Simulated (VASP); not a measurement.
**BAs: single point with PBE**

The system is BAs.

```
B As
1.0
     0.00000    2.40455    2.40455
     2.40455    0.00000    2.40455
     2.40455    2.40455    0.00000
B As
1 1
Direct
  0.00000 0.00000 0.00000
  0.25000 0.25000 0.25000
```

- Program: VASP 6.6.1
- Task: single point
- Functional: PBE
- Potentials or basis: VASP PAW PBE potentials, release 64 (B, As)
- Cutoff: 500 eV
- k mesh: 10 × 10 × 10
- Occupations: gaussian, width 0.02 eV
- Spin: no spin polarisation
- Dipole correction: no
- Further INCAR settings: ALGO = Normal; EDIFF = 1e-06; NBANDS = 11

```json
{
  "Pressure": "0.6 GPa",
  "Band gap on the k mesh": "1.20 eV (least direct gap 3.25 eV)"
}
```

Levels at points of the mesh, in eV from the valence-band top:
```
           k point  band 2  band 3  band 4  band 5  band 6  band 7
(0.00, 0.00, 0.00)    0.00    0.00    0.00    3.25    3.25    3.25
(0.50, 0.00, 0.00)   -8.64   -1.79   -1.79    2.58    4.76    4.76
(0.50, 0.50, 0.00)   -8.42   -4.00   -4.00    1.45    1.46   11.18
```

Wall time 13 s on 1 thread of Intel Xeon 8481C, on a shared host, peak memory 0.16 GiB.

A k mesh can miss the band edges.
